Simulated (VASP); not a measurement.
Here is a VASP 6.6.1 calculation.

INCAR

```
SYSTEM = Ag
PREC = Accurate
ENCUT = 500
EDIFF = 1E-6
ISMEAR = 0
SIGMA = 0.1
LREAL = .False.
LASPH = .True.
NELM = 120
ALGO = Normal
ISIF = 2
LWAVE = .False.
LCHARG = .True.
GGA = PE
LELF = .True.
LVHAR = .True.
NBANDS = 12
GGA_COMPAT = .False.
```

The input KPOINTS:

```
regular mesh
0
Gamma
  28 28 28
  0 0 0
```

The input POSCAR:

```
Ag
1.0
    0.0000000000      2.0427500000      2.0427500000
    2.0427500000      0.0000000000      2.0427500000
    2.0427500000      2.0427500000      0.0000000000
Ag
1
Direct
    0.0000000000      0.0000000000      0.0000000000
```

Potentials or basis: VASP PAW PBE potentials, release 64 (Ag).

The run is started by

```sh
$ cat potpaw_PBE.64/Ag/POTCAR > POTCAR
$ mpirun -np 1 vasp_std > vasp.out
```

(1) What does it give for the band gap on the k mesh?

(2) What does it give for the pressure?

Results:

(1) zero (an odd number of electrons rules out a gap without spin polarisation).

(2) 4.5 GPa.

Caveat: the cell stands under pressure.

Cost: the PBE single point behind this took 93 s on one MPI rank of Intel Xeon (Emerald Rapids). The host was shared, so the time is rough.
